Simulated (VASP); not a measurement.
# Ti (P6_3/mmc) in VASP: relaxation of cell and atoms with PBEsol

Aim: the relaxation of cell and atoms of Ti with PBEsol.

Everything below comes from runs of VASP 6.6.1. Logs are shortened: lines on timing, memory, paths and dates and some standing lists are left out, and cuts for length are marked.

### 1 The cell of the first run

The structure is hexagonal, space group P6_3/mmc (No. 194). The conventional cell has a = 2.950 Å, b = 2.950 Å, c = 4.680 Å, α = 90.00°, β = 90.00°, γ = 120.00°. Within 3.8 Å of Ti (site symmetry -6m2) lie 12 Ti at 2.89 to 2.95 Å.

### 2 Relaxation of cell and atoms, PBEsol

The input, INCAR:

```
SYSTEM = Ti
PREC = Accurate ; ENCUT = 500
EDIFF = 1E-7 ; ISMEAR = -1
SIGMA = 0.1 ; LREAL = .FALSE.
LASPH = .TRUE. ; NELM = 120
ALGO = Normal ; ISIF = 3
LWAVE = .FALSE. ; LCHARG = .FALSE.
GGA = PS ; IBRION = 2
NSW = 80 ; EDIFFG = -0.02
GGA_COMPAT = .FALSE. ; NELMIN = 4
```

The input, KPOINTS:

```
Automatic mesh
0
G
  10 10 5
  0 0 0
```

The input, POSCAR:

```
Ti
1.0
    2.9500000000      0.0000000000      0.0000000000
   -1.4750000000      2.5547749400      0.0000000000
    0.0000000000      0.0000000000      4.6800000000
Ti
2
Direct
    0.3333333327      0.6666666654      0.2500000000
    0.6666666673      0.3333333346      0.7500000000
```

Potentials or basis: VASP PAW PBE potentials, release 64 (Ti_sv).

On the command line:

```
> cat potpaw_PBE.64/Ti_sv/POTCAR > POTCAR
> mpirun -np 1 vasp_std > vasp.out
```

OUTCAR:

```text
SYSTEM = Ti
   PREC = Accurate
   ENCUT = 500
   EDIFF = 1E-7
   ISMEAR = -1
   LREAL = .FALSE.
   LASPH = .TRUE.
   NELM = 120
   ISIF = 3
   GGA = PS
   IBRION = 2
   NSW = 80
   EDIFFG = -0.02
   NELMIN = 4

 ion  position               nearest neighbor table
   1  0.333  0.667  0.250-   2 2.89   2 2.89   2 2.89   2 2.89   2 2.89   2 2.89
   2  0.667  0.333  0.750-   1 2.89   1 2.89   1 2.89   1 2.89   1 2.89   1 2.89

  LATTYP: Found a hexagonal cell.
 ALAT       =     2.9500000000
 C/A-ratio  =     1.5864406780

  Lattice vectors:

 A1 = (   2.9500000000,   0.0000000000,   0.0000000000)
 A2 = (  -1.4750000000,   2.5547749400,   0.0000000000)
 A3 = (   0.0000000000,   0.0000000000,   4.6800000000)

Analysis of symmetry for initial positions (statically):
=====================================================================
 Subroutine PRICEL returns:
 Original cell was already a primitive cell.

 Routine SETGRP: Setting up the symmetry group for a
 hexagonal supercell.

 Subroutine GETGRP returns: Found 24 space group operations
 (whereof 12 operations were pure point group operations)
 out of a pool of 24 trial point group operations.

The static configuration has the point symmetry D_3d.
 The point group associated with its full space group is D_6h.

Analysis of symmetry for dynamics (positions and initial velocities):
=====================================================================
 Subroutine PRICEL returns:
 Original cell was already a primitive cell.

 Routine SETGRP: Setting up the symmetry group for a
 hexagonal supercell.

 Subroutine GETGRP returns: Found 24 space group operations
 (whereof 12 operations were pure point group operations)
 out of a pool of 24 trial point group operations.

The dynamic configuration has the point symmetry D_3d.
 The point group associated with its full space group is D_6h.

 Subroutine INISYM returns: Found 24 space group operations
 (whereof 12 operations are pure point group operations),
 and found     1 'primitive' translations

----------------------------------------------------------------------------------------

                                     Primitive cell

  volume of cell :      35.2712

  direct lattice vectors                    reciprocal lattice vectors
     2.950000000  0.000000000  0.000000000     0.338983051  0.195711956  0.000000000
    -1.475000000  2.554774940  0.000000000     0.000000000  0.391423911  0.000000000
     0.000000000  0.000000000  4.680000000     0.000000000  0.000000000  0.213675214

  length of vectors
     2.950000000  2.949999999  4.680000000     0.391423911  0.391423911  0.213675214

  position of ions in fractional coordinates (direct lattice)
     0.333333333  0.666666665  0.250000000
     0.666666667  0.333333335  0.750000000

  ion indices of the primitive-cell ions
   primitive index   ion index
                 1           1
                 2           2

----------------------------------------------------------------------------------------

 KPOINTS: Automatic mesh

Automatic generation of k-mesh.
 Grid dimensions read from file:
 generate k-points for:   10   10    5

 Generating k-lattice:

  Cartesian coordinates                     Fractional coordinates (reciprocal lattice)
     0.033898305  0.019571196  0.000000000     0.100000000  0.000000000  0.000000000
     0.000000000  0.039142391  0.000000000     0.000000000  0.100000000  0.000000000
     0.000000000  0.000000000  0.042735043     0.000000000  0.000000000  0.200000000

  Length of vectors
     0.039142391  0.039142391  0.042735043

  Shift w.r.t. Gamma in fractional coordinates (k-lattice)
     0.000000000  0.000000000  0.000000000

 Subroutine IBZKPT returns following result:
 ===========================================

 Found     42 irreducible k-points:

 Following reciprocal coordinates:
            Coordinates               Weight
  0.000000  0.000000  0.000000      1.000000
  0.100000  0.000000  0.000000      6.000000
  0.200000  0.000000  0.000000      6.000000
  0.300000 -0.000000  0.000000      6.000000
  0.400000  0.000000  0.000000      6.000000
  0.500000 -0.000000  0.000000      3.000000
[... 16 lines left out ...]
  0.300000  0.100000  0.200000     24.000000
  0.400000  0.100000  0.200000     24.000000
 [... further k-points ...]
   k-points           NKPTS =     42   k-points in BZ     NKDIM =     42   number of bands    NBANDS=     16
   number of dos      NEDOS =    301   number of ions     NIONS =      2
   total plane-waves  NPLWV =  20736
   dimension x,y,z NGX =    24 NGY =   24 NGZ =   36
   dimension x,y,z NGXF=    48 NGYF=   48 NGZF=   72
   ions per type =               2
   NGX,Y,Z   is equivalent  to a cutoff of  13.53, 13.53, 12.79 a.u.
   NGXF,Y,Z  is equivalent  to a cutoff of  27.05, 27.05, 25.58 a.u.
 SYSTEM =  Ti
   PREC   = accura    normal or accurate (medium, high low for compatibility)
   ISTART =      0    job   : 0-new  1-cont  2-samecut
   ICHARG =      2    charge: 1-file 2-atom 10-const
   ISPIN  =      1    spin polarized calculation?
   LNONCOLLINEAR =      F non collinear calculations
   LSORBIT =      F    spin-orbit coupling
   LASPH  =      T    aspherical Exc in radial PAW
   ENCUT  =  500.0 eV  36.75 Ry    6.06 a.u.   5.38  5.38  8.53*2*pi/ulx,y,z
   NELM   =    120;   NELMIN=  4; NELMDL= -5     # of ELM steps
   EDIFF  = 0.1E-06   stopping-criterion for ELM
   LREAL  =      F    real-space projection
   EDIFFG = -.2E-01   stopping-criterion for IOM
   NSW    =     80    number of steps for IOM
   IBRION =      2    ionic relax: 0-MD 1-quasi-New 2-CG
   NFREE  =      1    steps in history (QN), initial steepest desc. (CG)
   ISIF   =      3    stress and relaxation
   ISYM   =      2    0-nonsym 1-usesym 2-fastsym
   POTIM  = 0.5000    time-step for ionic-motion
   TEBEG  =    0.0;   TEEND  =   0.0 temperature during run
   PSTRESS=    0.0 pullay stress
   NELECT =      24.0000    total number of electrons
   NUPDOWN=      -1.0000    fix difference up-down
   EMIN   =  10.00;   EMAX   =-10.00  energy-range for DOS
   EFERMI =   0.00;   METHOD = LEGACY
   ISMEAR =    -1;   SIGMA  =   0.10  broadening in eV -4-tet -1-fermi 0-gaus
   EFERMI_NEDOS =   21; number of points for ismear=-14 and -15
   IALGO  =     38    algorithm
   IMIX   =      4    mixing-type and parameters
     AMIX     =   0.40;   BMIX     =  1.00
     AMIX_MAG =   1.60;   BMIX_MAG =  1.00
  volume/ion in A,a.u.               =      17.64       119.01
  Fermi-wavevector in a.u.,A,eV,Ry     =   1.439920  2.721055 28.209912  2.073370
  Thomas-Fermi vector in A             =   2.558722
   LORBIT       =      0    0 simple, 1 ext, 2 COOP (PROOUT), +10 PAW based schemes
   GGA     = PS    functional components
   LHFCALC =     F    Hartree Fock is set to
   AEXX    =    0.0000 exact exchange contribution
   IVDW    =     0    specifies the selected vdW correction
   LEPSILON=     F    determine dielectric tensor
   LRPA    =     F    only Hartree local field effects (RPA)
 conjugate gradient relaxation of ions
 non-spin polarized calculation
  energy-cutoff  :      500.00
  volume of cell :       35.27
 maximum number of plane-waves:       929
 NGX is ok and might be reduce to    24

--------------------------------------- Ionic step        1  -------------------------------------------

 number of electron      24.0000002 magnetization

 Free energy of the ion-electron system (eV)
  ---------------------------------------------------
  ext. energy  EPLUGINS =         0.00000000
  ---------------------------------------------------
  free energy    TOTEN  =       -16.67788849 eV

  energy without entropy =      -16.59845253  energy(sigma->0) =      -16.63817051

------------------------ aborting loop because EDIFF is reached ----------------------------------------

  FORCE on cell =-STRESS in cart. coord.  units (eV):
  Direction    XX          YY          ZZ          XY          YZ          ZX
  --------------------------------------------------------------------------------------
  -------------------------------------------------------------------------------------
  Total       -1.2630656     -1.2630656     -1.3394871      0.0000000     -0.0000000      0.0000000
  in kB      -57.3741098    -57.3741098    -60.8455194      0.0000000     -0.0000000      0.0000000
  external PRESSURE =     -58.5312463 kB  Pullay stress =       0.0000000 kB

 VOLUME and BASIS-vectors are now :
 -----------------------------------------------------------------------------
  energy-cutoff  :      500.00
  volume of cell :       35.27
      direct lattice vectors                 reciprocal lattice vectors
     2.950000000  0.000000000  0.000000000     0.338983051  0.195711956  0.000000000
    -1.475000000  2.554774940  0.000000000     0.000000000  0.391423911  0.000000000
     0.000000000  0.000000000  4.680000000     0.000000000  0.000000000  0.213675214
[... 37 lines left out ...]
 POSITION                                       TOTAL-FORCE (eV/Angst)
 -----------------------------------------------------------------------------------
      0.00000      1.65129      1.13220        -0.000000      0.000000      0.000000
      1.43006      0.82565      3.39659         0.000000     -0.000000     -0.000000
 -----------------------------------------------------------------------------------
    total drift:                               -0.000000     -0.000002     -0.000000

  FREE ENERGIE OF THE ION-ELECTRON SYSTEM (eV)
  ---------------------------------------------------
  free  energy   TOTEN  =       -16.6932473562 eV

  energy  without entropy=      -16.6237377105  energy(sigma->0) =      -16.65849253

--------------------------------------- Ionic step        3  -------------------------------------------

 number of electron      23.9999999 magnetization

 Free energy of the ion-electron system (eV)
  ---------------------------------------------------
  ext. energy  EPLUGINS =         0.00000000
  ---------------------------------------------------
  free energy    TOTEN  =       -16.71353913 eV

  energy without entropy =      -16.63994085  energy(sigma->0) =      -16.67673999

 E-fermi :   8.5983     XC(G=0): -11.8226

 val. band max:        8.5982526823   @ k =   0.1000   0.1000   0.2000
 cond. band min:       8.6227509339   @ k =   0.0000   0.0000   0.4000
 fundamental gap:      0.0244982516
 Fermi energy:         8.5983079000

 k-point     1 :       0.0000    0.0000    0.0000
  band No.  band energies     occupation
      1     -47.9298      2.00000
      2     -47.7666      2.00000
      3     -24.6650      2.00000
      4     -23.9372      2.00000
      5     -23.9372      2.00000
      6     -23.8504      2.00000
[... 8 lines left out ...]
     15       9.9513      0.00000
     16       9.9513      0.00000
[... 419 lines left out ...]
 k-point    24 :       0.4000    0.1000    0.2000
  band No.  band energies     occupation
      1     -47.7841      2.00000
      2     -47.7409      2.00000
      3     -24.5146      2.00000
      4     -24.3909      2.00000
      5     -24.2224      2.00000
      6     -24.0987      2.00000
[... 8 lines left out ...]
     15       9.8660      0.00001
     16      11.7353      0.00000

 [... further k-points ...]
[... 5 lines left out ...]
  --------------------------------------------------------------------------------------
  -------------------------------------------------------------------------------------
  Total        0.0008734      0.0008734     -0.0191712      0.0000000     -0.0000000      0.0000000
  in kB        0.0418870      0.0418870     -0.9194321      0.0000000     -0.0000000      0.0000000
  external PRESSURE =      -0.2785527 kB  Pullay stress =       0.0000000 kB

 VOLUME and BASIS-vectors are now :
 -----------------------------------------------------------------------------
  energy-cutoff  :      500.00
  volume of cell :       33.41
      direct lattice vectors                 reciprocal lattice vectors
     2.898135411 -0.000000000  0.000000000     0.345049440  0.199214387  0.000000000
    -1.449067705  2.509858888 -0.000000000     0.000000000  0.398428774  0.000000000
     0.000000000 -0.000000000  4.592741565     0.000000000  0.000000000  0.217734873

 POSITION                                       TOTAL-FORCE (eV/Angst)
 -----------------------------------------------------------------------------------
      0.00000      1.67324      1.14819         0.000000     -0.000000     -0.000000
      1.44907      0.83662      3.44456        -0.000000      0.000000      0.000000
 -----------------------------------------------------------------------------------
    total drift:                               -0.000000     -0.000002     -0.000000

  FREE ENERGIE OF THE ION-ELECTRON SYSTEM (eV)
  ---------------------------------------------------
  free  energy   TOTEN  =       -16.7135391268 eV

  energy  without entropy=      -16.6399408543  energy(sigma->0) =      -16.67673999

 reached required accuracy - stopping structural energy minimisation
```

Run time: 95 s. Hardware: 1 thread of Intel Xeon 8481C, shared host; peak memory 0.16 GiB.

What came out:

| Quantity | Value |
| --- | --- |
| Free energy | -16.7135 eV |
| Relaxed volume | 16.70 Å³/atom |
| Relaxed cell | a = 2.898 Å, b = 2.898 Å, c = 4.593 Å, α = 90.00°, β = 90.00°, γ = 120.00° |
| Space group after relaxing (to 0.1 Å) | P6_3/mmc (No. 194) |
| Energy gained by relaxing | 17.8 meV/atom |
| Ionic steps | 3 |
| Pressure after relaxing | 0.0 GPa |
| Band gap on the k mesh | zero (bands 12 and 13 overlap by 1.10 eV) |

The path:
| step | energy change (eV) | largest force (eV/Å) | pressure (GPa) | volume (Å³) |
| --- | --- | --- | --- | --- |
| 1 | 0.0000 | 0.0000 | -5.85 | 35.27 |
| 2 | -0.0154 | 0.0000 | 5.07 | 32.08 |
| 3 | -0.0357 | 0.0000 | -0.03 | 33.41 |

Final structure:
```
CELL_PARAMETERS angstrom
2.89814 0.00000 0.00000
-1.44907 2.50986 0.00000
0.00000 0.00000 4.59274
ATOMIC_POSITIONS crystal
Ti 0.33333 0.66667 0.25000
Ti 0.66667 0.33333 0.75000
```

Caveat: the PAW data sets were made with another functional, which shifts forces and pressure a little.

The gap in the log of VASP goes by the Fermi energy; the results here count the filled bands.